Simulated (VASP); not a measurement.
# Mg16HF32 (a cell with a defect) in VASP: single point with PBE

Aim: the single point of Mg16HF32 (a cell with a defect) with PBE.

All numbers are computed with VASP 6.6.1; they aren't measurements. Logs are shortened: lines on timing, memory, paths and dates and some standing lists are left out, and cuts for length are marked.

## (1) The cell of the first run

The cell holds a defect, 49 atoms: a = 9.077 Å, b = 9.077 Å, c = 9.077 Å, α = 94.08°, β = 117.67°, γ = 117.67°.

## (2) Single point, PBE (with an interstitial atom, then relaxed in part)

INCAR

```
SYSTEM = Mg16HF32
  PREC = Accurate
  ENCUT = 520
  EDIFF = 1E-6
  ISMEAR = 0
  SIGMA = 0.01
  LREAL = Auto
  LASPH = .TRUE.
  NELM = 120
  ALGO = Normal
  ISIF = 2
  LWAVE = .FALSE.
  LCHARG = .FALSE.
  GGA = PE
  NBANDS = 158
  NELECT = 256.0
  GGA_COMPAT = .FALSE.
```

KPOINTS

```
Automatic mesh
0
Gamma
  2 2 2
  0.5 0.5 0.5
```

POSCAR

```
Mg16HF32
1.0
    4.6975810625      4.6975810625      6.1859837714
    4.6975810625     -4.6975810625     -6.1859837714
   -4.6975810625      4.6975810625     -6.1859837714
Mg F H
16 32 1
Direct
    0.4995434770      0.8724651352      0.8757718843
    0.4973612046      0.6227440205      0.6238311655
    0.5088278713      0.3778632657      0.3849027540
    0.5086693112      0.1311823405      0.1210252727
    0.0004565230      0.3762284073      0.8729216582
    0.0026387954      0.1264699608      0.6253828159
   -0.0088278713      0.8760748827      0.3690353944
   -0.0086693112      0.6123559614      0.1225130292
    0.5101570678      0.0039747273      0.5126440386
    0.4929605117      0.7400972460      0.2489251173
    0.4989128551      0.5011688345     -0.0014699608
    0.4966932509      0.2492281157      0.7487715927
    0.0010871449      0.4996171841      0.5022559795
    0.0033067491      0.2520783418      0.2525348648
   -0.0101570678      0.0024869708     -0.0061823405
    0.0070394883      0.7559646056      0.7471367343
    0.6988773681      0.0978303184      0.1001049125
    0.6947586638      0.8447900390      0.8468390386
    0.7040206975      0.6037522875      0.6061626531
    0.6943956475      0.3444739507      0.3472427114
    0.1926545605      0.5923430707      0.0996880273
    0.1964609419      0.3481617470      0.8481605254
    0.1931150235      0.0956208876      0.5938119521
    0.2028135993      0.8692188610      0.3244959673
    0.4977254059      0.0248950875      0.7237724556
    0.4972312393      0.7777572886      0.4721529361
    0.4975896344      0.5188373469      0.2228580444
    0.4979510004      0.2781609614      0.9729196252
    0.0018089354      0.5311880479      0.7243030714
    0.0000012217      0.2768394746      0.4733004165
   -0.0073449566      0.0253119727      0.2179665332
    0.0447228937      0.8005040327      1.0033176320
    0.3073454395      0.9070334668      0.8996885102
    0.3035390581      0.6516995835      0.6517008051
    0.3068849765      0.4006969286      0.4025058641
    0.2971864007      0.1216823680      0.1664052617
    0.8011226319      0.4012275444      0.8989529503
    0.8052413362      0.1520803748      0.6500313752
    0.7959793025      0.9021419556      0.3997315900
    0.8056043525      0.6528470639      0.1500783032
    0.4981910646      0.7224941359      0.0293791124
    0.4999987783      0.4732991949      0.7768382530
    0.5073449566      0.2253114898      0.5326569293
    0.4552771063      0.9585947383      0.2557811390
    0.0022745941      0.2260470497      0.0271696816
    0.0027687607      0.9749216968      0.7805260493
    0.0024103656      0.7252684100      0.5212477125
    0.0020489996      0.4749686248      0.2802099610
    0.2500000000      0.9375000000      0.1875000000
```

Potentials or basis: VASP PAW PBE potentials, release 64 (Mg, F, H).

Started as:

```sh
> cat potpaw_PBE.64/Mg/POTCAR potpaw_PBE.64/F/POTCAR potpaw_PBE.64/H/POTCAR > POTCAR
> mpirun -np 1 vasp_std > vasp.out
```

OUTCAR:

```text
SYSTEM = Mg16HF32
   PREC = Accurate
   ENCUT = 520
   EDIFF = 1E-6
   ISMEAR = 0
   LREAL = Auto
   LASPH = .TRUE.
   NELM = 120
   ISIF = 2
   GGA = PE
   NELECT = 256.0

 ion  position               nearest neighbor table
   1  0.500  0.872  0.876-  33 2.01  34 2.02  41 2.02  25 2.02  18 2.03  17 2.04   4 3.06   2 3.09
                            15 3.59   9 3.61  16 3.61  11 3.62  13 3.65
   2  0.497  0.623  0.624-  42 2.01  35 2.01  34 2.02  18 2.02  19 2.04  26 2.04   3 3.06   1 3.09
                            14 3.62  10 3.63  15 3.64   9 3.64  11 3.65  13 3.65  12 3.65
   3  0.509  0.378  0.385-  43 2.00  20 2.01  35 2.01  27 2.02  19 2.03  36 2.16   2 3.06   4 3.16
                            12 3.61  13 3.63  10 3.63  16 3.63
   4  0.509  0.131  0.121-  28 1.96  17 1.97  20 2.00  33 2.02  44 2.07  36 2.11   1 3.06   3 3.16
                            12 3.59  14 3.61  11 3.64  13 3.64
   5  0.000  0.376  0.873-  21 2.01  22 2.02  29 2.02  45 2.02  38 2.03  37 2.04   8 3.06   6 3.09
                             9 3.59  15 3.61  10 3.61  13 3.62  11 3.65
   6  0.003  0.126  0.625-  30 2.01  23 2.01  22 2.02  38 2.02  39 2.04  46 2.04   7 3.06   5 3.09
                            12 3.62  16 3.63   9 3.64  15 3.64  11 3.65  13 3.65  14 3.65
   7  0.991  0.876  0.369-  31 2.00  40 2.01  23 2.01  47 2.02  39 2.03  24 2.16   6 3.06   8 3.16
                            14 3.61  11 3.63  10 3.63  16 3.63
   8  0.991  0.612  0.123-  48 1.96  37 1.97  40 2.00  21 2.02  32 2.07  24 2.11   5 3.06   7 3.16
                            14 3.59  12 3.61  13 3.64  11 3.64
   9  0.510  0.004  0.513-  38 1.96  25 1.97  26 2.00  43 2.02  24 2.07  44 2.11  12 3.06  10 3.16
                             5 3.59   1 3.61   6 3.64   2 3.64
  10  0.493  0.740  0.249-  21 2.00  26 2.01  41 2.01  39 2.02  27 2.03  44 2.16  11 3.06   9 3.16
                             5 3.61   2 3.63   3 3.63   7 3.63
  11  0.499  0.501  0.999-  22 2.01  41 2.01  42 2.02  28 2.02  27 2.04  40 2.04  10 3.06  12 3.09
                             1 3.62   7 3.63   4 3.64   8 3.64   2 3.65   6 3.65   5 3.65
[... 40 lines left out ...]
  47  0.002  0.725  0.521-   7 2.02  16 2.03  13 2.04
  48  0.002  0.475  0.280-   8 1.96  13 2.02  14 2.03
  49  0.250  0.938  0.188-

  LATTYP: Found a body centered tetragonal cell.
 ALAT       =     9.3951621250
 C/A-ratio  =     1.3168444970

  Lattice vectors:

 A1 = (  -4.6975810625,   4.6975810625,   6.1859837714)
 A2 = (   4.6975810625,  -4.6975810625,   6.1859837714)
 A3 = (   4.6975810625,   4.6975810625,  -6.1859837714)

Analysis of symmetry for initial positions (statically):
=====================================================================
 Subroutine PRICEL returns:
 Original cell was already a primitive cell.

 Routine SETGRP: Setting up the symmetry group for a
 body centered tetragonal supercell.

 Subroutine GETGRP returns: Found  4 space group operations
 (whereof  1 operations were pure point group operations)
 out of a pool of 16 trial point group operations.

The static configuration has the point symmetry C_1 .
 The point group associated with its full space group is S_4 .

Analysis of symmetry for dynamics (positions and initial velocities):
=====================================================================
 Subroutine PRICEL returns:
 Original cell was already a primitive cell.

 Routine SETGRP: Setting up the symmetry group for a
 body centered tetragonal supercell.

 Subroutine GETGRP returns: Found  4 space group operations
 (whereof  1 operations were pure point group operations)
 out of a pool of 16 trial point group operations.

The dynamic configuration has the point symmetry C_1 .
 The point group associated with its full space group is S_4 .

 Subroutine INISYM returns: Found  4 space group operations
 (whereof  1 operations are pure point group operations),
 and found     1 'primitive' translations

----------------------------------------------------------------------------------------

                                     Primitive cell

  volume of cell :     546.0310

  direct lattice vectors                    reciprocal lattice vectors
     4.697581063  4.697581063  6.185983771     0.106437759  0.106437759  0.000000000
     4.697581063 -4.697581063 -6.185983771     0.106437759  0.000000000 -0.080827887
    -4.697581063  4.697581063 -6.185983771     0.000000000  0.106437759 -0.080827887

  length of vectors
     9.077495849  9.077495849  9.077495849     0.150525722  0.133649332  0.133649332

  position of ions in fractional coordinates (direct lattice)
     0.499543477  0.872465135  0.875771884
     0.497361205  0.622744021  0.623831166
     0.508827871  0.377863266  0.384902754
     0.508669311  0.131182340  0.121025273
     0.000456523  0.376228407  0.872921658
     0.002638795  0.126469961  0.625382816
[... 41 lines left out ...]
     0.002049000  0.474968625  0.280209961
     0.250000000  0.937500000  0.187500000

  ion indices of the primitive-cell ions
   primitive index   ion index
                 1           1
                 2           2
                 3           3
                 4           4
                 5           5
                 6           6
[... 41 lines left out ...]
                48          48
                49          49

----------------------------------------------------------------------------------------

 KPOINTS: Automatic mesh

Automatic generation of k-mesh.
 Grid dimensions read from file:
 generate k-points for:    2    2    2

 Generating k-lattice:

  Cartesian coordinates                     Fractional coordinates (reciprocal lattice)
     0.053218879  0.053218879  0.000000000     0.500000000  0.000000000  0.000000000
     0.053218879  0.000000000 -0.040413944     0.000000000  0.500000000  0.000000000
     0.000000000  0.053218879 -0.040413944     0.000000000  0.000000000  0.500000000

  Length of vectors
     0.075262861  0.066824666  0.066824666

  Shift w.r.t. Gamma in fractional coordinates (k-lattice)
     0.500000000  0.500000000  0.500000000

 Subroutine IBZKPT returns following result:
 ===========================================

 Found      3 irreducible k-points:

 Following reciprocal coordinates:
            Coordinates               Weight
  0.250000  0.250000  0.250000      2.000000
 -0.250000  0.250000  0.250000      2.000000
  0.250000 -0.250000  0.250000      4.000000
   k-points           NKPTS =      3   k-points in BZ     NKDIM =      3   number of bands    NBANDS=    158
   number of dos      NEDOS =    301   number of ions     NIONS =     49
   total plane-waves  NPLWV = 343000
   dimension x,y,z NGX =    70 NGY =   70 NGZ =   70
   dimension x,y,z NGXF=   140 NGYF=  140 NGZF=  140
   ions per type =              16  32   1
   NGX,Y,Z   is equivalent  to a cutoff of  12.82, 12.82, 12.82 a.u.
   NGXF,Y,Z  is equivalent  to a cutoff of  25.64, 25.64, 25.64 a.u.
 SYSTEM =  Mg16HF32
   PREC   = accura    normal or accurate (medium, high low for compatibility)
   ISTART =      0    job   : 0-new  1-cont  2-samecut
   ICHARG =      2    charge: 1-file 2-atom 10-const
   ISPIN  =      1    spin polarized calculation?
   LNONCOLLINEAR =      F non collinear calculations
   LSORBIT =      F    spin-orbit coupling
   LASPH  =      T    aspherical Exc in radial PAW
   ENCUT  =  520.0 eV  38.22 Ry    6.18 a.u.  16.88 16.88 16.88*2*pi/ulx,y,z
   NELM   =    120;   NELMIN=  2; NELMDL= -5     # of ELM steps
   EDIFF  = 0.1E-05   stopping-criterion for ELM
   LREAL  =      T    real-space projection
   EDIFFG = 0.1E-04   stopping-criterion for IOM
   NSW    =      0    number of steps for IOM
   IBRION =     -1    ionic relax: 0-MD 1-quasi-New 2-CG
   NFREE  =      0    steps in history (QN), initial steepest desc. (CG)
   ISIF   =      2    stress and relaxation
   ISYM   =      2    0-nonsym 1-usesym 2-fastsym
   POTIM  = 0.5000    time-step for ionic-motion
   TEBEG  =    0.0;   TEEND  =   0.0 temperature during run
   PSTRESS=    0.0 pullay stress
   NELECT =     256.0000    total number of electrons
   NUPDOWN=      -1.0000    fix difference up-down
   EMIN   =  10.00;   EMAX   =-10.00  energy-range for DOS
   EFERMI =   0.00;   METHOD = LEGACY
   ISMEAR =     0;   SIGMA  =   0.01  broadening in eV -4-tet -1-fermi 0-gaus
   EFERMI_NEDOS =   21; number of points for ismear=-14 and -15
   IALGO  =     38    algorithm
   IMIX   =      4    mixing-type and parameters
     AMIX     =   0.40;   BMIX     =  1.00
     AMIX_MAG =   1.60;   BMIX_MAG =  1.00
  volume/ion in A,a.u.               =      11.14        75.20
  Fermi-wavevector in a.u.,A,eV,Ry     =   1.271791  2.403336 22.006771  1.617452
  Thomas-Fermi vector in A             =   2.404705
   LORBIT       =      0    0 simple, 1 ext, 2 COOP (PROOUT), +10 PAW based schemes
   GGA     = PE    functional components
   LHFCALC =     F    Hartree Fock is set to
   AEXX    =    0.0000 exact exchange contribution
   IVDW    =     0    specifies the selected vdW correction
   LEPSILON=     F    determine dielectric tensor
   LRPA    =     F    only Hartree local field effects (RPA)
 non-spin polarized calculation
 Gauss-broadening in eV      SIGMA  =   0.01
  energy-cutoff  :      520.00
  volume of cell :      546.03
 maximum number of plane-waves:     14719
 NGX is ok and might be reduce to    70

 number of electron     256.0000004 magnetization

 Free energy of the ion-electron system (eV)
  ---------------------------------------------------
  ext. energy  EPLUGINS =         0.00000000
  ---------------------------------------------------
  free energy    TOTEN  =      -255.74872714 eV

  energy without entropy =     -255.74872714  energy(sigma->0) =     -255.74872714

 E-fermi :  -1.4302     XC(G=0):  -9.5134

 val. band max:       -1.4871688120   @ k =  -0.2500   0.2500   0.2500
 cond. band min:       5.3567417315   @ k =  -0.2500   0.2500   0.2500
 fundamental gap:      6.8439105435
 Fermi energy:        -1.4301702782

 k-point     1 :       0.2500    0.2500    0.2500
  band No.  band energies     occupation
      1     -22.6500      2.00000
      2     -22.0572      2.00000
      3     -22.0530      2.00000
      4     -21.8423      2.00000
      5     -21.7501      2.00000
      6     -21.7074      2.00000
[... 418 lines left out ...]
    139       9.6008      0.00000
    140      10.1963      0.00000
 [bands above 140 left out]

------------------------ aborting loop because EDIFF is reached ----------------------------------------

  FORCE on cell =-STRESS in cart. coord.  units (eV):
  Direction    XX          YY          ZZ          XY          YZ          ZX
  --------------------------------------------------------------------------------------
  -------------------------------------------------------------------------------------
  Total       -9.2215609     -9.2215609     -7.4510895      0.0000001      0.0000000      0.0000000
  in kB      -27.0581243    -27.0581243    -21.8631648      0.0000001      0.0000000      0.0000000
  external PRESSURE =     -25.3264712 kB  Pullay stress =       0.0000000 kB

 VOLUME and BASIS-vectors are now :
 -----------------------------------------------------------------------------
  energy-cutoff  :      520.00
  volume of cell :      546.03
      direct lattice vectors                 reciprocal lattice vectors
     4.697581063  4.697581063  6.185983771     0.106437759  0.106437759  0.000000000
     4.697581063 -4.697581063 -6.185983771     0.106437759  0.000000000 -0.080827887
    -4.697581063  4.697581063 -6.185983771     0.000000000  0.106437759 -0.080827887

 POSITION                                       TOTAL-FORCE (eV/Angst)
 -----------------------------------------------------------------------------------
      2.33111      2.36218     -7.72440         0.003105      0.000179     -0.006845
      2.33129      2.34150     -4.63463        -0.001355      0.003655     -0.008394
      2.35719      2.42333     -1.57086        -0.007611      0.007387      0.005970
      2.43723      2.34180      1.58647        -0.016894      0.002596     -0.002731
     -2.33111      2.33540     -7.72440        -0.003105     -0.000179     -0.006845
     -2.33129      2.35608     -4.63463         0.001355     -0.003655     -0.008394
[... 41 lines left out ...]
      0.92452     -0.90527     -4.65885        -0.000054      0.006787     -0.004058
      4.69758     -2.34879     -5.41274        -0.000000     -0.000000      0.000000
 -----------------------------------------------------------------------------------
    total drift:                               -0.000007     -0.000006      0.000276

  FREE ENERGIE OF THE ION-ELECTRON SYSTEM (eV)
  ---------------------------------------------------
  free  energy   TOTEN  =      -255.7487271443 eV

  energy  without entropy=     -255.7487271443  energy(sigma->0) =     -255.74872714
```

Run time: 18 min. Hardware: 1 thread of Oxide Virtual Turin-like, shared host; peak memory 0.73 GiB.

Results:

| Property | Result |
| --- | --- |
| Free energy | -255.7487 eV |
| Largest force | 0.037 eV/Å |

Forces in eV/Å, atoms in the order of the input:
```
Mg   0.003  0.000 -0.007
Mg  -0.001  0.004 -0.008
Mg  -0.008  0.007  0.006
Mg  -0.017  0.003 -0.003
Mg  -0.003  0.000 -0.007
Mg   0.001 -0.004 -0.008
Mg   0.008 -0.007  0.006
Mg   0.017 -0.003 -0.003
Mg  -0.003 -0.017  0.003
Mg  -0.007 -0.008 -0.006
Mg  -0.004 -0.001  0.008
Mg   0.000  0.003  0.007
Mg   0.004  0.001  0.008
Mg   0.000 -0.003  0.007
Mg   0.003  0.017  0.003
Mg   0.007  0.008 -0.006
F    0.001 -0.002  0.002
F   -0.007  0.000  0.004
F    0.004 -0.006 -0.009
F   -0.008 -0.004  0.000
F    0.007 -0.002  0.003
F   -0.001 -0.004 -0.003
F   -0.008 -0.004  0.003
F   -0.026  0.016 -0.019
F    0.002  0.001 -0.002
F    0.004 -0.008  0.000
F    0.006  0.004  0.009
F    0.000 -0.007 -0.004
F    0.004 -0.008 -0.003
F    0.004 -0.001  0.003
F    0.002  0.007 -0.003
F   -0.016 -0.026  0.019
F   -0.007  0.002  0.003
F    0.001  0.004 -0.003
F    0.008  0.004  0.003
F    0.026 -0.016 -0.019
F   -0.001  0.002  0.002
F    0.007  0.000  0.004
F   -0.004  0.006 -0.009
F    0.008  0.004  0.000
F   -0.004  0.008 -0.003
F   -0.004  0.001  0.003
F   -0.002 -0.007 -0.003
F    0.016  0.026  0.019
F   -0.002 -0.001 -0.002
F   -0.004  0.008  0.000
F   -0.006 -0.004  0.009
F    0.000  0.007 -0.004
H    0.000  0.000  0.000
```

Caveat: the cell carries a net charge on a neutralising background, which shifts energy and pressure; the cell differs from its parent crystal (with an interstitial atom, then relaxed in part); the cell is charged against a uniform background, so pressure and absolute levels hang on convention.
